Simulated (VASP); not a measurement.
# BeB107N107 (a cell with a defect) in VASP: further runs, part 2 of 2

VASP 6.6.1. The steps go on from the part before.

## (3) Single point, PBE, collinear spin

Contents of INCAR:

```
PREC = Accurate ; ENCUT = 520
EDIFF = 1E-7 ; ISMEAR = 0
SIGMA = 0.01 ; LREAL = Auto
LASPH = T ; NELM = 150
ALGO = Normal ; ISIF = 2
LWAVE = F ; LCHARG = F
ISPIN = 2 ; MAGMOM = 0 0 0 0 0 0 0 0 0 0 0 0 0 0 0 0 0 0 0 0.01 0 0 0 0 0 0 0 0 0 0 0.01 0 0 0 0 0 0 0 0 0 0 0 0 0 0 0 0 0 0 0 0 0 0 0.2 0.04 0 0.04 0 0 0 0 0 0 0.01 0 0 0 0 0 0 0 0 0 0 0 0 0 0 0 0 0 0 0 0 0 0 0 0 0 0 0 0 0 0 0 0 0 0 0 0 0 0 0 0 0 0 0 0 0 0 0 0 0 0 0 0 0 0 0 0 0 0 0 0 0 0 0.01 0 0 0 0 0 0 0 0 0 0 0 0 0 0 0 0 0 0 0 0 0 0 0 0.01 0 0.01 0 0 0 0 0 0 0.01 0 0 0 0 0.01 0 0 0 0 0 0 0 0 0 0 0 0 0 0 0 0 0 0 0 0 0 0 0 0 0 0 0 0 0 0 0 0 0 0 0 0 0 0 0 0 0 0 0 0 0 0 0 0 0 0
LORBIT = 11 ; NUPDOWN = 1.0
GGA = PE ; NELECT = 859.0
NBANDS = 546 ; LUSENCCL = F
```

Contents of KPOINTS:

```
Automatic mesh
0
Gamma
  1 1 1
```

Contents of POSCAR:

```
BeB107N107
1.0
   10.8723311500      0.0000000000      0.0000000000
    0.0000000000      0.0000000000    -10.8723311500
    0.0000000000     10.8723311500      0.0000000000
B N Be
107 107 1
Direct
    0.0000714840      0.0000520764     -0.0000643855
    0.0001649161      0.1669744280      0.1667564973
    0.1667044013      0.0004065262      0.1665840999
    0.1670672860      0.1671050787     -0.0001669276
    0.0000004621      0.0004087085      0.3332865258
    0.0004507748      0.1672571611      0.5000810532
[... 207 lines left out ...]
    0.9166570839      0.9164819190      0.9166509742
    0.4909211811      0.4929486588      0.6575233505
```

Potentials or basis: VASP PAW PBE potentials, release 64 (B, N, Be).

Run with:

```sh
> cat potpaw_PBE.64/B/POTCAR potpaw_PBE.64/N/POTCAR potpaw_PBE.64/Be/POTCAR > POTCAR
> mpirun -np 1 vasp_gam > vasp.out
```

OUTCAR:

```text
PREC = Accurate
   ENCUT = 520
   EDIFF = 1E-7
   ISMEAR = 0
   LREAL = Auto
   LASPH = T
   NELM = 150
   ISIF = 2
   ISPIN = 2
   LORBIT = 11
   NUPDOWN = 1.0
   GGA = PE
   NELECT = 859.0

 ion  position               nearest neighbor table
   1  0.000  0.000  1.000- 133 1.57 181 1.57 116 1.57 214 1.57
   2  0.000  0.167  0.167- 108 1.57 182 1.57 109 1.57 181 1.57
   3  0.167  0.000  0.167- 135 1.57 110 1.57 108 1.57 133 1.57
   4  0.167  0.167  1.000- 110 1.57 109 1.57 119 1.57 116 1.57
   5  0.000  0.000  0.333- 137 1.57 185 1.57 108 1.57 206 1.57
   6  0.000  0.167  0.500- 186 1.57 112 1.57 113 1.57 185 1.57
[... 206 lines left out ...]
 213  0.917  0.750  0.750-  33 1.57  34 1.57 107 1.57 106 1.57
 214  0.917  0.916  0.917-  82 1.57  34 1.57  99 1.57   1 1.57
 215  0.491  0.493  0.658- 164 1.68 162 1.68 165 1.71

  LATTYP: Found a simple cubic cell.
 ALAT       =    10.8723311500

  Lattice vectors:

 A1 = (  10.8723311500,   0.0000000000,   0.0000000000)
 A2 = (   0.0000000000,   0.0000000000, -10.8723311500)
[... 1158 lines left out ...]
  external PRESSURE =      20.6687066 kB  Pullay stress =       0.0000000 kB

 VOLUME and BASIS-vectors are now :
 -----------------------------------------------------------------------------
  energy-cutoff  :      520.00
  volume of cell :     1285.19
      direct lattice vectors                 reciprocal lattice vectors
    10.872331150  0.000000000  0.000000000     0.091976595 -0.000000000  0.000000000
     0.000000000  0.000000000-10.872331150     0.000000000  0.000000000 -0.091976595
     0.000000000 10.872331150  0.000000000    -0.000000000  0.091976595  0.000000000

 POSITION                                       TOTAL-FORCE (eV/Angst)
 -----------------------------------------------------------------------------------
      0.00078     10.87163     -0.00057         0.000118     -0.000997     -0.000850
      0.00179      1.81303     -1.81540        -0.000666     -0.000847      0.001311
      1.81247      1.81116     -0.00442        -0.001989     -0.000067      0.000928
      1.81641     10.87052     -1.81682        -0.001506      0.002139      0.002457
      0.00001      3.62360     -0.00444        -0.000215     -0.000853      0.000937
      0.00490      5.43705     -1.81848         0.001592      0.000166      0.002246
[... 207 lines left out ...]
      9.96620      9.96613     -9.96429        -0.000754      0.001666     -0.001197
      5.33746      7.14881     -5.35950        -0.010214     -0.015148      0.003381
 -----------------------------------------------------------------------------------
    total drift:                               -0.002200      0.021833      0.012269

  FREE ENERGIE OF THE ION-ELECTRON SYSTEM (eV)
  ---------------------------------------------------
  free  energy   TOTEN  =     -1856.5911780996 eV

  energy  without entropy=    -1856.5911780996  energy(sigma->0) =    -1856.59117810

 total charge

# of ion       s       p       d       tot
------------------------------------------
    1        0.675   1.351   0.000   2.026
    2        0.675   1.351   0.000   2.026
    3        0.675   1.353   0.000   2.028
    4        0.675   1.350   0.000   2.025
    5        0.675   1.353   0.000   2.028
    6        0.675   1.351   0.000   2.027
[... 207 lines left out ...]
  214        1.213   2.759   0.000   3.971
  215        0.445   0.841   0.000   1.285
--------------------------------------------------
tot        202.451 440.291   0.000 642.742

 magnetization (x)

# of ion       s       p       d       tot
------------------------------------------
    1       -0.000  -0.000   0.000  -0.000
    2        0.000   0.000   0.000   0.000
    3       -0.000  -0.000   0.000  -0.000
    4        0.000   0.000   0.000   0.000
    5       -0.000  -0.000   0.000  -0.000
    6       -0.000   0.000   0.000   0.000
[... 207 lines left out ...]
  214        0.000   0.000   0.000   0.000
  215       -0.001   0.002   0.000   0.001
--------------------------------------------------
tot          0.121   0.468   0.000   0.590
```

OSZICAR:

```text
N       E                     dE             d eps       ncg     rms          rms(c)
DAV:   1     0.710434994929E+04    0.71043E+04   -0.52857E+05  2184   0.164E+03
DAV:   2    -0.138445686255E+04   -0.84888E+04   -0.81419E+04  2788   0.415E+02
DAV:   3    -0.194789299666E+04   -0.56344E+03   -0.55799E+03  2656   0.111E+02
[... 12 lines left out ...]
DAV:  16    -0.185659117787E+04   -0.20245E-06   -0.33868E-06  2568   0.304E-03    0.516E-03
DAV:  17    -0.185659117769E+04    0.17619E-06   -0.71932E-07  2480   0.123E-03    0.267E-03
DAV:  18    -0.185659117793E+04   -0.24265E-06   -0.79410E-08  1512   0.516E-04    0.130E-03
DAV:  19    -0.185659117811E+04   -0.17501E-06   -0.11460E-07  1384   0.507E-04    0.402E-04
DAV:  20    -0.185659117810E+04    0.74297E-08   -0.22770E-08  1280   0.297E-04
   1 F= -.18565912E+04 E0= -.18565912E+04  d E =-.162016E-15  mag=     1.0000
```

Wall time 7.2 min (1 × NVIDIA H100 80GB with 1 thread of Intel Xeon 8481C, shared host); peak memory 2.1 GiB.

Results:

| Property | Result |
| --- | --- |
| Free energy | -1856.5912 eV |
| Largest force | 0.033 eV/Å |
| Net moment | 1.00 μB per cell |
| Site moments | B -0.00, +0.00, +0.01, +0.32, +0.06 (each value once); N +0.00, -0.00, +0.01 (each value once); Be +0.00 μB |
| Valence electrons inside the program's atomic spheres | B 2.03, 2.02, 2.00, 2.04, 1.99, 1.88 (each value once); N 3.97, 3.96, 3.98, 3.93, 4.00 (each value once); Be 1.28 |

Caveat: the k points lie up to 0.58 Å⁻¹ apart; the cell carries a net charge on a neutralising background, which shifts energy and pressure; the cell is charged against a uniform background, so pressure and absolute levels hang on convention; the total moment is fixed, so each spin has its own Fermi level and the state may be an excited one.

## (4) Single point, PBE, collinear spin

Contents of INCAR:

```
PREC     = Accurate       # precision mode
ENCUT    = 520            # plane-wave cutoff, eV
EDIFF    = 1E-6           # SCF threshold, eV
ISMEAR   = 0              # smearing method
SIGMA    = 0.01           # smearing width, eV
LREAL    = Auto         
LASPH    = T              # aspherical terms in the spheres
NELM     = 150            # most SCF steps
ALGO     = Normal         # electronic algorithm
ISIF     = 2              # what is computed and relaxed
LWAVE    = F              # write WAVECAR
LCHARG   = F              # write CHGCAR
ISPIN    = 2              # spin polarisation
MAGMOM   = 0 0 0 0 0 0 0 0 0 0 0 0 0 0 0 0 0 0 0 0 0 0 0 0 0 0 0 0 0 0 0 0 0 0 0 0 0 0 0 0 0 0 0 0 0 0 0 0 0 0 0 0 0 0.05 0.05 0 0.05 0 0 0 0 0 0 0 0 0 0 0 0 0 0 0 0 0 0 0 0 0 0 0 0 0 0 0 0 0 0 0 0 0 0 0 0 0 0 0 0 0 0 0 0 0 0 0 0 0 0 0 0 0 0 0 0 0 0.01 0 0 0 0 0 0 0 0 0 0 0.01 0.01 0 0 0.01 0 0 0 0 0 0 0 0 0 0 0 0 0 0 0 0 0 0 0.01 0 0.01 0 0.01 0 0 0 0 0 0 0.01 0.01 0.01 0 0.01 0.01 0 0 0 0 0 0 0 0 0 0 0 0 0 0 0 0 0 0 0 0 0 0 0 0 0 0 0 0 0 0 0 0 0 0 0 0 0 0 0 0 0 0 0 0 0 0 0 0 0 0.02 # initial moments
LORBIT   = 11             # projections on sites
NUPDOWN  = 1.0            # fixed moment
GGA      = PE             # functional
NELECT   = 857.0        
NBANDS   = 546            # bands
LUSENCCL = F
```

KPOINTS is that of step 3.

Contents of POSCAR:

```
BeB107N107
1.0
   10.8723311500      0.0000000000      0.0000000000
    0.0000000000      0.0000000000    -10.8723311500
    0.0000000000     10.8723311500      0.0000000000
B N Be
107 107 1
Direct
   -0.0004888888     -0.0000487999      0.0002522973
   -0.0000640581      0.1667821679      0.1669041615
    0.1663422560      0.0003761169      0.1669037582
    0.1660526811      0.1664922830      0.0008339581
   -0.0000639332      0.0003764143      0.3333111853
   -0.0001965842      0.1670733447      0.5002330889
[... 207 lines left out ...]
    0.9162659459      0.9167065101      0.9167094917
    0.5068622912      0.5073061521      0.6738377789
```

Run with:

```sh
> cat potpaw_PBE.64/B/POTCAR potpaw_PBE.64/N/POTCAR potpaw_PBE.64/Be/POTCAR > POTCAR
> mpirun -np 1 vasp_gam > vasp.out
```

It took 6.4 min on 1 × NVIDIA H100 80GB with 1 thread of Intel Xeon 8481C, shared host; peak memory 2.1 GiB.

Results (log left out):

```yaml
Free_energy: -1875.7605 eV
Largest_force: 0.024 eV/Å
Net_moment: 1.00 μB per cell
Site_moments: B +0.00, -0.00, +0.01, +0.08 (each value once); N +0.00, +0.01, -0.00 (each value once); Be +0.04 μB
Valence_electrons_inside_the_program's_atomic_spheres: B 2.02, 2.03, 2.01, 2.04 (each value once); N 3.97, 3.96, 4.01 (each value once); Be 1.49
```

Caveat: the k points lie up to 0.58 Å⁻¹ apart; the cell carries a net charge on a neutralising background, which shifts energy and pressure; the cell is charged against a uniform background, so pressure and absolute levels hang on convention; the total moment is fixed, so each spin has its own Fermi level and the state may be an excited one.
